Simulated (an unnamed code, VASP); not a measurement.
**One calculation of PtS2, two programs**

INCAR

```
SYSTEM = PtS2
PREC = Accurate
ENCUT = 520
EDIFF = 1E-6
ISMEAR = 0
SIGMA = 0.05
LREAL = .FALSE.
LASPH = .TRUE.
NELM = 80
ALGO = Normal
ISIF = 2
LWAVE = .FALSE.
LCHARG = .FALSE.
GGA = PE
IBRION = 2
NSW = 50
EDIFFG = -0.01
```

Contents of KPOINTS:

```
Automatic mesh
0
G
  12 12 6
  0 0 0
```

File POSCAR:

```
PtS2
1.0
    3.5765911006      0.0000000000      0.0000000000
   -1.7882955503      3.0974187520      0.0000000000
    0.0000000000      0.0000000000      6.4966356506
Pt S
1 2
Direct
    0.0000000000      0.0000000000      0.0000000000
    0.3333333333      0.6666666667      0.1889525212
    0.6666666667      0.3333333333      0.8110474788
```

Input for the unnamed code:

```yaml
crystal:
  lattice:
    - [3.5765911006, 0.0, 0.0]
    - [-1.7882955503, 3.097418752, 0.0]
    - [0.0, 0.0, 6.4966356506]
  atoms:
    - { symbol: Pt, position: [0.0, 0.0, 0.0] }
    - { symbol: S, position: [0.3333333333, 0.6666666667, 0.1889525212] }
    - { symbol: S, position: [0.6666666667, 0.3333333333, 0.8110474788] }
basis:
  ecutwfc: 420
kpoints:
  mp_grid: { grid: [12, 12, 6] }
hamiltonian:
  xc: pbe
  pseudopotentials: { kind: paw }
scf:
  occupations: { method: gaussian, width: 0.05 }
output:
  forces: true
  stress: true
  eigenvalues: true
relax:
  adjacent_minimum: "off"
  f_tol: 0.01
  max_steps: 30
```

Alike in both runs: task relaxation of the atoms; functional PBE; k mesh 12 × 12 × 6; occupations gaussian, width 0.05 eV; no spin polarisation.

|  | VASP | unnamed code |
| --- | --- | --- |
| version | VASP 6.6.1 | unnamed code |
| potentials or method | VASP PAW PBE potentials, release 64 (Pt, S) | scalar-relativistic, plane waves, PAW |
| plane-wave cutoff (eV) | 520 | 420 |
| valence electrons in the cell | 22 | 30 |

VASP gave:

```
gap on the k mesh at the Fermi level, each at its own relaxed structure (eV) : 1.49
```

**Question.** What did the unnamed code give for the same quantities?

**Answer.** gap on the k mesh at the Fermi level, each at its own relaxed structure (eV): 1.48.

VASP's potentials hold 22 valence electrons a cell and the unnamed code's 30, so a difference there can come from the potentials and not from the codes. The unnamed code's warnings: stress scf threshold loose.

Neither program's run includes spin-orbit coupling.

Time and hardware:

|  | unnamed code | VASP |
| --- | --- | --- |
| wall time | 25 s | not given |
| run on | 1 thread | 1 core |
| processor | Arm Neoverse N1 | Intel Xeon Platinum 8488C (Sapphire Rapids) |
| launch command | `dft run input.yaml --threads 1 --pin off --max-ram 2048MiB --backend cpu --events-out ev --progress --plain --runs-dir out` | `mpirun -np 1 vasp_std > vasp.out` |

Each time is that of a single run on a host shared with other jobs, which can slow it. The unnamed code's time covers its whole relaxation, of 2 steps. The unnamed code was a development build. These times show the scale of the cost.
